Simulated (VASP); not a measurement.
Write the native input for VASP 6.6.1 that does the following.

```yaml
Task: single point
Functional: PBE
Potentials_or_basis: VASP PAW PBE potentials, release 64 (Ti_sv, S, Se)
Cutoff: 400 eV
k_mesh: 6 × 6 × 1
Occupations: fermi-dirac, width 0.02 eV
Spin: no spin polarisation
Dipole_correction: yes
Further_INCAR_settings: ALGO = Normal; EDIFF = 1e-06; NBANDS = 19; NELMDL = -8
```

The structure of TiSeS lies in POSCAR:

```
TiSeS
1.0
    3.4883652942      0.0000000000      0.0000000000
   -1.7441826471      3.0210129625      0.0000000000
    0.0000000000      0.0000000000     30.3017340928
Ti S Se
1 1 1
Direct
    0.0000000000      0.0000000000      0.2999496141
    0.3333333333      0.6666666667      0.3436944745
    0.6666666667      0.3333333333      0.2473940256
```

These files were run (other wordings do the same):

INCAR

```
ALGO = Normal
DIPOL = 0.5 0.5 0.297
EDIFF = 1E-6
ENCUT = 400
GGA = PE
GGA_COMPAT = F
IDIPOL = 3
ISIF = 2
ISMEAR = -1
LASPH = T
LCHARG = T
LDIPOL = T
LELF = T
LREAL = F
LVACPOTAV = T
LVHAR = T
LWAVE = F
NBANDS = 19
NELM = 120
NELMDL = -8
PREC = Accurate
SIGMA = 0.02
```

KPOINTS

```
k-points
0
Gamma
  6 6 1
```

Potentials or basis: VASP PAW PBE potentials, release 64 (Ti_sv, S, Se).

Command:

```sh
$ cat potpaw_PBE.64/Ti_sv/POTCAR potpaw_PBE.64/S/POTCAR potpaw_PBE.64/Se/POTCAR > POTCAR
$ mpirun -np 1 vasp_std > vasp.out
```

It gave:

```
Largest force          : 0.374 eV/Å
Band gap on the k mesh : zero (bands 12 and 13 overlap by 0.19 eV)
```

Wall time 63 s on 1 thread of Intel(R) Xeon(R) Processor (Emerald Rapids), on a shared host, peak memory 0.34 GiB.
